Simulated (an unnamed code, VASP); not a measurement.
One calculation of WSe2, two programs

```xyz
6
Lattice="3.3282 0.0000 0.0000 -1.6641 2.8823 0.0000 0.0000 0.0000 12.9847" Properties=species:S:1:pos:R:3 pbc="T T T"
W     1.6641    0.9608    3.2462
W     0.0000    1.9216    9.7385
Se    0.0000    1.9216    4.9559
Se    1.6641    0.9608   11.4483
Se    0.0000    1.9216    1.5364
Se    1.6641    0.9608    8.0288
```

Change from the starting cell: equal strain along all axes, cell held, atoms relaxed: +1.5 %.

Alike in both runs: task relaxation of the atoms; functional PBE; dispersion D3(BJ); k mesh 12 × 12 × 2; occupations gaussian, width 0.02 eV; no spin polarisation.

```csv
,VASP,unnamed code
version,VASP 6.6.1,unnamed code
potentials or method,"VASP PAW PBE potentials, release 64 (W_sv, Se)","scalar-relativistic, plane waves, PAW"
plane-wave cutoff (eV),520,420
valence electrons in the cell,52,92
```

|  | VASP | unnamed code | unnamed code less VASP |
| --- | --- | --- | --- |
| gap on the k mesh at the Fermi level, each at its own relaxed structure (eV) | 0.96 | 0.97 | +0.007 |

VASP's potentials hold 52 valence electrons a cell and the unnamed code's 92, so a difference there can come from the potentials and not from the codes. The unnamed code's warnings: stress scf threshold loose.

Spin-orbit coupling is off throughout.

Time and hardware:

- unnamed code: 61 s of wall time on 1 thread of an Arm Neoverse V1, started by `dft run input.yaml --threads 1 --pin off --max-ram 2560MiB --backend cpu --events-out ev --progress --plain --runs-dir out`.

Each run was timed once on a host shared with other jobs, which can slow it. The unnamed code's time covers its whole relaxation, of 5 steps. The unnamed code was a development build. These times show the scale of the cost.
